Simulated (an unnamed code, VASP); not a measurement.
This is a calculation of Ge for VASP 6.6.1.

The input INCAR:

```
SYSTEM = Ge
PREC = Accurate
ENCUT = 600
EDIFF = 1E-6
ISMEAR = -1
SIGMA = 0.05
LREAL = .False.
LASPH = .True.
NELM = 60
ALGO = Normal
ISIF = 3
LWAVE = .False.
LCHARG = .False.
GGA = B5
ALDAX = 1.0
AGGAX = 1.0
AGGAC = 1.0
ALDAC = 0.0
IVDW = 13
VDW_S6 = 1.0
VDW_S8 = 2.34076671
VDW_A1 = 0.44488865
VDW_A2 = 4.0933009
IBRION = 2
NSW = 60
EDIFFG = -0.01
```

The input KPOINTS:

```
Automatic mesh
0
Gamma
  10 10 6
  0 0 0
```

Contents of POSCAR:

```
Ge
1.0
    1.4880529250     -2.5946896100      0.0000000000
    1.4880529250      2.5946896100      0.0000000000
    0.0000000000      0.0000000000      4.7275957900
Ge
2
Direct
    0.3334466300      0.6665533700      0.2500000000
    0.6665533700      0.3334466300      0.7500000000
```

Potentials or basis: VASP PAW PBE potentials, release 64 (Ge_d).

Command:

```sh
$ cat potpaw_PBE.64/Ge_d/POTCAR > POTCAR
$ mpirun -np 1 vasp_std > vasp.out
```

Question: Translate it to the unnamed code. Potentials there: unnamed-code PAW.

Answer: As run (the cutoff follows the program's own potentials):

Contents of input.yaml:

```yaml
crystal:
  lattice:
    - [1.488052925, -2.59468961, 0.0]
    - [1.488052925, 2.59468961, 0.0]
    - [0.0, 0.0, 4.72759579]
  atoms:
    - { symbol: Ge, position: [0.33344663, 0.66655337, 0.25] }
    - { symbol: Ge, position: [0.66655337, 0.33344663, 0.75] }
hamiltonian:
  xc: blyp
  pseudopotentials: { kind: paw }
  dispersion: d4
kpoints:
  mp_grid: { grid: [10, 10, 6] }
scf:
  occupations: { method: fermi_dirac, width: 0.05 }
output:
  forces: true
  stress: true
  eigenvalues: true
relax:
  f_tol: 0.01
  max_steps: 40
  cell: { stress_tol: 0.05 }
```

Potentials or basis: unnamed-code PAW.

Command:

```sh
$ dft run input.yaml --threads 2 --pin off --max-ram 5632MiB --backend cpu --events-out ev --progress --plain --runs-dir out
```

Both were run:

|  | VASP | unnamed code | unnamed code less VASP |
| --- | --- | --- | --- |
| gap on the k mesh at the Fermi level, each at its own relaxed structure (eV) | none | none | - |
| relaxed volume (Å³/atom) | 20.94 | 22.42 | +1.477 |
| relaxed length of the cell vector where the two differ most in proportion (Å) | 5.054 | 5.183 | +0.1286 |

VASP's potentials were made for PBE, not for BLYP. A gap of «none» marks a metal or a gap that the smearing closes.

Noted on the unnamed code's run: the volume moved by over 15 %; the plane-wave basis is chosen anew once the cell has moved, so the energies of steps on either side of that aren't comparable.

Run times:

|  | VASP | unnamed code |
| --- | --- | --- |
| wall time | not given | 47 s |
| run on | 1 core | 2 threads |
| processor | Intel Xeon 8259CL | Arm Neoverse V2 |
| launch command | `mpirun -np 1 vasp_std > vasp.out` | `dft run input.yaml --threads 2 --pin off --max-ram 5632MiB --backend cpu --events-out ev --progress --plain --runs-dir out` |

Each time is that of a single run on a host shared with other jobs, which can slow it. The unnamed code's time covers its whole relaxation, of 26 steps. The unnamed code was a development build.
